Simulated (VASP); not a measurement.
# Si11N16 (a cell with a defect) in VASP: single point with PBE

Aim: the single point of Si11N16 (a cell with a defect) with PBE.

Everything below comes from runs of VASP 6.6.1. Logs are shortened: lines on timing, memory, paths and dates and some standing lists are left out, and cuts for length are marked.

### Step 1. The cell of the first run

The cell holds a defect, 27 atoms: a = 7.664 Å, b = 7.664 Å, c = 5.853 Å, α = 90.00°, β = 90.00°, γ = 120.00°.

### Step 2. Single point, PBE

The input, INCAR:

```
ALGO     = Normal         # electronic algorithm
EDIFF    = 1E-6           # SCF threshold, eV
ENCUT    = 520            # plane-wave cutoff, eV
GGA      = PE             # functional
GGA_COMPAT= F            
ISIF     = 2              # what is computed and relaxed
ISMEAR   = -1             # smearing method
LASPH    = T              # aspherical terms in the spheres
LCHARG   = F              # write CHGCAR
LREAL    = F              # projectors in reciprocal space
LWAVE    = F              # write WAVECAR
NBANDS   = 81             # bands
NELECT   = 128.0        
NELM     = 120            # most SCF steps
PREC     = Accurate       # precision mode
SIGMA    = 0.01           # smearing width, eV
```

The input, KPOINTS:

```
Automatic mesh
0
Gamma
  1 1 1
  0.25 0.25 0.25
```

The input, POSCAR:

```
Si11N16
1.0
    7.6639217100      0.0000000000      0.0000000000
   -3.8319608600      6.6371509000      0.0000000000
    0.0000000000      0.0000000000      5.8525451500
Si N
11 16
Direct
    0.2227899823      0.8190785597      0.3823020485
    0.4666021354      0.2150484480      0.3578766069
    0.8192191218      0.5858682526      0.1283556095
    0.1804562802      0.4012527423      0.3750580207
    0.5865238875      0.7590732945      0.3768056364
    0.7667287667      0.1693089425      0.1182302711
    0.2521753061      0.8652316463      0.8778690071
    0.8162699476      0.5822564619      0.6250417393
    0.1726969443      0.4121657080      0.8759662452
    0.5230951980      0.6422068843      0.8778008317
    0.7651857123      0.1710175069      0.6318775687
    0.3275225514      0.6656503772      0.3733597852
    0.6695716807      0.3289720292      0.1510624826
    0.9645031532      0.6678757296      0.3768406639
    0.3041761702      0.9820445698      0.1533192785
    0.6773595630      0.7061715291      0.1288027654
    0.3513192594      0.3397472852      0.3854454673
    0.0267238140      0.3253261878      0.1276741966
    0.6957688606      0.0240639398      0.3754463987
    0.3177644433      0.6816736681      0.8755836766
    0.6665174621      0.3267255834      0.5933054613
    0.9655171509      0.6701161488      0.8779069393
    0.2968521081      0.9765914769      0.6105097711
    0.6751978077      0.7038574338      0.6253236679
    0.3749339503      0.3893506474      0.8866486062
    0.0273946784      0.3271405205      0.6236888237
    0.6976670866      0.0374288612      0.8748609141
```

Potentials or basis: VASP PAW PBE potentials, release 64 (Si, N).

The run is started by

```
> cat potpaw_PBE.64/Si/POTCAR potpaw_PBE.64/N/POTCAR > POTCAR
> mpirun -np 1 vasp_std > vasp.out
```

OUTCAR:

```text
EDIFF = 1E-6
   ENCUT = 520
   GGA = PE
   ISIF = 2
   ISMEAR = -1
   LASPH = T
   LREAL = F
   NELECT = 128.0
   NELM = 120
   PREC = Accurate

 ion  position               nearest neighbor table
   1  0.223  0.819  0.382-  23 1.70  15 1.72  14 1.72  12 1.72   2 2.66   7 2.92   7 2.97   5 3.04
                             4 3.05   8 3.06   3 3.07
   2  0.467  0.215  0.358-  17 1.60  13 1.81  21 1.91  15 1.99  23 2.20   1 2.66   6 2.86  11 2.95
                             3 3.08
   3  0.819  0.586  0.128-  13 1.72  16 1.74  14 1.75  22 1.76   8 2.91  10 2.91   8 2.95   6 3.01
                             5 3.07   1 3.07   2 3.08
   4  0.180  0.401  0.375-  17 1.60  12 1.76  18 1.77  26 1.77   9 2.92   9 2.93   5 2.94   1 3.05
                             6 3.14  11 3.14
   5  0.587  0.759  0.377-  12 1.74  16 1.74  24 1.74  19 1.77   4 2.94  10 3.02  10 3.03   1 3.04
                             3 3.07   8 3.07   6 3.12  11 3.12
   6  0.767  0.169  0.118-  27 1.67  13 1.73  18 1.74  19 1.79  11 2.85   2 2.86  11 3.01   3 3.01
                             9 3.06   5 3.12   4 3.14
   7  0.252  0.865  0.878-  20 1.71  23 1.73  15 1.79  22 1.94   1 2.92   1 2.97
   8  0.816  0.582  0.625-  21 1.71  24 1.74  14 1.76  22 1.78   3 2.91  10 2.91   3 2.95  11 2.98
                             1 3.06   5 3.07
   9  0.173  0.412  0.876-  25 1.65  26 1.77  18 1.77  20 1.79  10 2.36   4 2.92   4 2.93   6 3.06
                            11 3.07
  10  0.523  0.642  0.878-  25 1.69  20 1.74  24 1.79  16 1.79   9 2.36   3 2.91   8 2.91   5 3.02
                             5 3.03
  11  0.765  0.171  0.632-  27 1.68  21 1.72  26 1.75  19 1.79   6 2.85   2 2.95   8 2.98   6 3.01
                             9 3.07   5 3.12   4 3.14
  12  0.328  0.666  0.373-   1 1.72   5 1.74   4 1.76
  13  0.670  0.329  0.151-   3 1.72   6 1.73   2 1.81
  14  0.965  0.668  0.377-   1 1.72   3 1.75   8 1.76
  15  0.304  0.982  0.153-   1 1.72   7 1.79   2 1.99
  16  0.677  0.706  0.129-   3 1.74   5 1.74  10 1.79
  17  0.351  0.340  0.385-   4 1.60   2 1.60
  18  0.027  0.325  0.128-   6 1.74   9 1.77   4 1.77
  19  0.696  0.024  0.375-   5 1.77   6 1.79  11 1.79
  20  0.318  0.682  0.876-   7 1.71  10 1.74   9 1.79
  21  0.667  0.327  0.593-   8 1.71  11 1.72   2 1.91
  22  0.966  0.670  0.878-   3 1.76   8 1.78   7 1.94
  23  0.297  0.977  0.611-   1 1.70   7 1.73   2 2.20
  24  0.675  0.704  0.625-   5 1.74   8 1.74  10 1.79
  25  0.375  0.389  0.887-   9 1.65  10 1.69
  26  0.027  0.327  0.624-  11 1.75   9 1.77   4 1.77
  27  0.698  0.037  0.875-   6 1.67  11 1.68

  LATTYP: Found a hexagonal cell.
 ALAT       =     7.6639217100
 C/A-ratio  =     0.7636488695

  Lattice vectors:

 A1 = (   7.6639217100,   0.0000000000,   0.0000000000)
 A2 = (  -3.8319608600,   6.6371509000,   0.0000000000)
 A3 = (   0.0000000000,   0.0000000000,   5.8525451500)

Analysis of symmetry for initial positions (statically):
=====================================================================
 Subroutine PRICEL returns:
 Original cell was already a primitive cell.

 Routine SETGRP: Setting up the symmetry group for a
 hexagonal supercell.

 Subroutine GETGRP returns: Found  1 space group operations
 (whereof  1 operations were pure point group operations)
 out of a pool of 24 trial point group operations.

The static configuration has the point symmetry C_1 .

Analysis of symmetry for dynamics (positions and initial velocities):
=====================================================================
 Subroutine PRICEL returns:
 Original cell was already a primitive cell.

 Routine SETGRP: Setting up the symmetry group for a
 hexagonal supercell.

 Subroutine GETGRP returns: Found  1 space group operations
 (whereof  1 operations were pure point group operations)
 out of a pool of 24 trial point group operations.

The dynamic configuration has the point symmetry C_1 .

 Subroutine INISYM returns: Found  1 space group operations
 (whereof  1 operations are pure point group operations),
 and found     1 'primitive' translations

----------------------------------------------------------------------------------------

                                     Primitive cell

  volume of cell :     297.6991

  direct lattice vectors                    reciprocal lattice vectors
     7.663921710  0.000000000  0.000000000     0.130481500  0.075333529  0.000000000
    -3.831960860  6.637150900  0.000000000     0.000000000  0.150667058  0.000000000
     0.000000000  0.000000000  5.852545150     0.000000000  0.000000000  0.170865833

  length of vectors
     7.663921710  7.663921718  5.852545150     0.150667058  0.150667058  0.170865833

  position of ions in fractional coordinates (direct lattice)
     0.222789982  0.819078560  0.382302049
     0.466602135  0.215048448  0.357876607
     0.819219122  0.585868253  0.128355609
     0.180456280  0.401252742  0.375058021
     0.586523888  0.759073294  0.376805636
     0.766728767  0.169308943  0.118230271
[... 19 lines left out ...]
     0.027394678  0.327140521  0.623688824
     0.697667087  0.037428861  0.874860914

  ion indices of the primitive-cell ions
   primitive index   ion index
                 1           1
                 2           2
                 3           3
                 4           4
                 5           5
                 6           6
[... 19 lines left out ...]
                26          26
                27          27

----------------------------------------------------------------------------------------

 KPOINTS: Automatic mesh

Automatic generation of k-mesh.
 Grid dimensions read from file:
 generate k-points for:    1    1    1

 Generating k-lattice:

  Cartesian coordinates                     Fractional coordinates (reciprocal lattice)
     0.130481500  0.075333529  0.000000000     1.000000000 -0.000000000  0.000000000
     0.000000000  0.150667058  0.000000000     0.000000000  1.000000000  0.000000000
     0.000000000  0.000000000  0.170865833     0.000000000  0.000000000  1.000000000

  Length of vectors
     0.150667058  0.150667058  0.170865833

  Shift w.r.t. Gamma in fractional coordinates (k-lattice)
     0.250000000  0.250000000  0.250000000

 Subroutine IBZKPT returns following result:
 ===========================================

 Found      6 irreducible k-points:

 Following reciprocal coordinates:
            Coordinates               Weight
  0.250000  0.250000  0.250000      2.000000
 -0.250000  0.500000  0.250000      2.000000
  0.500000  0.250000  0.250000      2.000000
 -0.250000 -0.250000  0.250000      2.000000
  0.250000  0.500000  0.250000      2.000000
  0.500000 -0.250000  0.250000      2.000000
   k-points           NKPTS =      6   k-points in BZ     NKDIM =      6   number of bands    NBANDS=     81
   number of dos      NEDOS =    301   number of ions     NIONS =     27
   total plane-waves  NPLWV = 172800
   dimension x,y,z NGX =    60 NGY =   60 NGZ =   48
   dimension x,y,z NGXF=   120 NGYF=  120 NGZF=   96
   ions per type =              11  16
   NGX,Y,Z   is equivalent  to a cutoff of  13.02, 13.02, 13.63 a.u.
   NGXF,Y,Z  is equivalent  to a cutoff of  26.03, 26.03, 27.27 a.u.
 SYSTEM =  unknown system
   PREC   = accura    normal or accurate (medium, high low for compatibility)
   ISTART =      0    job   : 0-new  1-cont  2-samecut
   ICHARG =      2    charge: 1-file 2-atom 10-const
   ISPIN  =      1    spin polarized calculation?
   LNONCOLLINEAR =      F non collinear calculations
   LSORBIT =      F    spin-orbit coupling
   LASPH  =      T    aspherical Exc in radial PAW
   ENCUT  =  520.0 eV  38.22 Ry    6.18 a.u.  14.25 14.25 10.88*2*pi/ulx,y,z
   NELM   =    120;   NELMIN=  2; NELMDL= -5     # of ELM steps
   EDIFF  = 0.1E-05   stopping-criterion for ELM
   LREAL  =      F    real-space projection
   EDIFFG = 0.1E-04   stopping-criterion for IOM
   NSW    =      0    number of steps for IOM
   IBRION =     -1    ionic relax: 0-MD 1-quasi-New 2-CG
   NFREE  =      0    steps in history (QN), initial steepest desc. (CG)
   ISIF   =      2    stress and relaxation
   ISYM   =      2    0-nonsym 1-usesym 2-fastsym
   POTIM  = 0.5000    time-step for ionic-motion
   TEBEG  =    0.0;   TEEND  =   0.0 temperature during run
   PSTRESS=    0.0 pullay stress
   NELECT =     128.0000    total number of electrons
   NUPDOWN=      -1.0000    fix difference up-down
   EMIN   =  10.00;   EMAX   =-10.00  energy-range for DOS
   EFERMI =   0.00;   METHOD = LEGACY
   ISMEAR =    -1;   SIGMA  =   0.01  broadening in eV -4-tet -1-fermi 0-gaus
   EFERMI_NEDOS =   21; number of points for ismear=-14 and -15
   IALGO  =     38    algorithm
   IMIX   =      4    mixing-type and parameters
     AMIX     =   0.40;   BMIX     =  1.00
     AMIX_MAG =   1.60;   BMIX_MAG =  1.00
  volume/ion in A,a.u.               =      11.03        74.41
  Fermi-wavevector in a.u.,A,eV,Ry     =   1.235622  2.334987 20.772856  1.526762
  Thomas-Fermi vector in A             =   2.370264
   LORBIT       =      0    0 simple, 1 ext, 2 COOP (PROOUT), +10 PAW based schemes
   GGA     = PE    functional components
   LHFCALC =     F    Hartree Fock is set to
   AEXX    =    0.0000 exact exchange contribution
   IVDW    =     0    specifies the selected vdW correction
   LEPSILON=     F    determine dielectric tensor
   LRPA    =     F    only Hartree local field effects (RPA)
 non-spin polarized calculation
  energy-cutoff  :      520.00
  volume of cell :      297.70
 maximum number of plane-waves:      8005
 NGX is ok and might be reduce to    60
   NGX = 29   NGY = 29   NGZ = 21

 number of electron     127.9999999 magnetization

 Free energy of the ion-electron system (eV)
  ---------------------------------------------------
  ext. energy  EPLUGINS =         0.00000000
  ---------------------------------------------------
  free energy    TOTEN  =      -185.76024233 eV

  energy without entropy =     -185.76024233  energy(sigma->0) =     -185.76024233

 E-fermi :   7.0829     XC(G=0): -10.6668

 val. band max:        6.8431975499   @ k =  -0.2500   0.5000   0.2500
 cond. band min:       9.3452655305   @ k =   0.5000   0.2500   0.2500
 fundamental gap:      2.5020679806
 Fermi energy:         7.0828933916

 k-point     1 :       0.2500    0.2500    0.2500
  band No.  band energies     occupation
      1     -11.8655      2.00000
      2     -11.3779      2.00000
      3     -11.0001      2.00000
      4     -10.5510      2.00000
      5     -10.1354      2.00000
      6     -10.0455      2.00000
[... 68 lines left out ...]
     75      12.2132      0.00000
     76      12.3959      0.00000
[... 393 lines left out ...]
     75      12.1890      0.00000
     76      12.2455      0.00000
 [bands above 76 left out]

------------------------ aborting loop because EDIFF is reached ----------------------------------------

  FORCE on cell =-STRESS in cart. coord.  units (eV):
  Direction    XX          YY          ZZ          XY          YZ          ZX
  --------------------------------------------------------------------------------------
  -------------------------------------------------------------------------------------
  Total       55.5021092     45.1222037     30.2050742     -6.7760143     -2.0906605     -0.8076929
  in kB      298.7050368    242.8417536    162.5597284    -36.4676160    -11.2516592     -4.3468969
  external PRESSURE =     234.7021729 kB  Pullay stress =       0.0000000 kB

 VOLUME and BASIS-vectors are now :
 -----------------------------------------------------------------------------
  energy-cutoff  :      520.00
  volume of cell :      297.70
      direct lattice vectors                 reciprocal lattice vectors
     7.663921710  0.000000000  0.000000000     0.130481500  0.075333529  0.000000000
    -3.831960860  6.637150900  0.000000000     0.000000000  0.150667058  0.000000000
     0.000000000  0.000000000  5.852545150     0.000000000  0.000000000  0.170865833

 POSITION                                       TOTAL-FORCE (eV/Angst)
 -----------------------------------------------------------------------------------
     -1.43123      5.43635      2.23744        -0.067111      0.083566     -0.003688
      2.75194      1.42731      2.09449         0.077999      0.201040      0.314424
      4.03341      3.88850      0.75121        -0.027540      0.002890      0.012901
     -0.15458      2.66317      2.19504        -0.035485      0.087759      0.063772
      1.58633      5.03808      2.20527         0.049034     -0.115463      0.017809
      5.22736      1.12373      0.69195        -0.009120      0.044744      0.036148
[... 19 lines left out ...]
     -1.04364      2.17128      3.65017        -0.090395     -0.107949      0.044402
      5.20344      0.24842      5.12016        -0.049224     -0.011961      0.022598
 -----------------------------------------------------------------------------------
    total drift:                                0.000289     -0.000035      0.000117

  FREE ENERGIE OF THE ION-ELECTRON SYSTEM (eV)
  ---------------------------------------------------
  free  energy   TOTEN  =      -185.7602423344 eV

  energy  without entropy=     -185.7602423344  energy(sigma->0) =     -185.76024233
```

Run time: 6.5 min. Hardware: 1 thread of Intel Xeon 8481C, shared host; peak memory 0.46 GiB.

What came out:

- Free energy: -185.7602 eV
- Largest force: 0.381 eV/Å

Forces in eV/Å, atoms in the order of the input:
```
Si  -0.067  0.084 -0.004
Si   0.078  0.201  0.314
Si  -0.028  0.003  0.013
Si  -0.035  0.088  0.064
Si   0.049 -0.115  0.018
Si  -0.009  0.045  0.036
Si  -0.079 -0.223  0.049
Si   0.014  0.048 -0.033
Si  -0.007  0.032  0.035
Si   0.035 -0.072  0.039
Si   0.049  0.027 -0.076
N    0.119 -0.024  0.100
N    0.148 -0.016 -0.174
N   -0.007  0.109  0.007
N   -0.033 -0.158 -0.096
N   -0.048 -0.038  0.066
N   -0.185 -0.018 -0.198
N   -0.023 -0.025  0.018
N   -0.012  0.155  0.005
N    0.013  0.055  0.101
N    0.109 -0.051 -0.078
N    0.079  0.099 -0.052
N    0.011 -0.077 -0.017
N   -0.076  0.023 -0.030
N    0.046 -0.031 -0.172
N   -0.090 -0.108  0.044
N   -0.049 -0.012  0.023
```

Caveat: the cell carries a net charge on a neutralising background, which shifts energy and pressure; the cell is charged against a uniform background, so pressure and absolute levels hang on convention.
